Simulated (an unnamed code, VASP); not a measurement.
**Two plane-wave programs on NaV**

```
CELL_PARAMETERS angstrom
1.43499 0.82849 4.57070
-1.43499 0.82849 4.57070
0.00000 -1.65698 4.57070
ATOMIC_POSITIONS crystal
Na 0.00000 0.00000 0.00000
V 0.50000 0.50000 0.50000
```

Alike in both runs: task relaxation of cell and atoms; functional PBE; k mesh 6 × 6 × 6; occupations gaussian, width 0.1 eV; collinear spin.

```csv
,VASP,unnamed code
version,VASP 6.6.1,unnamed code
potentials or method,"VASP PAW PBE potentials, release 64 (Na_pv, V_sv), cutoff 600 eV","scalar-relativistic, plane waves, PAW"
valence electrons in the cell,20,22
```

The unnamed code gave:

```
gap on the k mesh at the Fermi level, each at its own relaxed structure (eV)  : none
net moment per atom (μB)                                                      : 1.00
size of the moment on the site where the two differ most (μB)                 : 1.59
relaxed volume (Å³/atom)                                                      : 19.32
relaxed length of the cell vector where the two differ most in proportion (Å) : 5.857
```

Estimate VASP's values.

gap on the k mesh at the Fermi level, each at its own relaxed structure (eV): none; net moment per atom (μB): 1.00; size of the moment on the site where the two differ most (μB): 1.57; relaxed volume (Å³/atom): 19.34; relaxed length of the cell vector where the two differ most in proportion (Å): 5.858.

Site moments also hang on the region over which each program counts them. A gap of «none» marks a metal or a gap that the smearing closes. VASP's potentials hold 20 valence electrons a cell and the unnamed code's 22, so a difference there can come from the potentials and not from the codes.

The k mesh is coarse, so the values compare programs but aren't converged. Noted on VASP's run: the volume moved by over 15 %.

Cost of the runs:

- unnamed code: 21 s of wall time on 1 thread of an Arm Neoverse V2, started by `dft run input.yaml --threads 1 --pin off --max-ram 2560MiB --backend cpu --events-out ev --progress --plain --runs-dir out`.

Each time is that of a single run on a host shared with other jobs, which can slow it. The unnamed code's time covers its whole relaxation, of 10 steps. The unnamed code was a development build. These times show the scale of the cost.
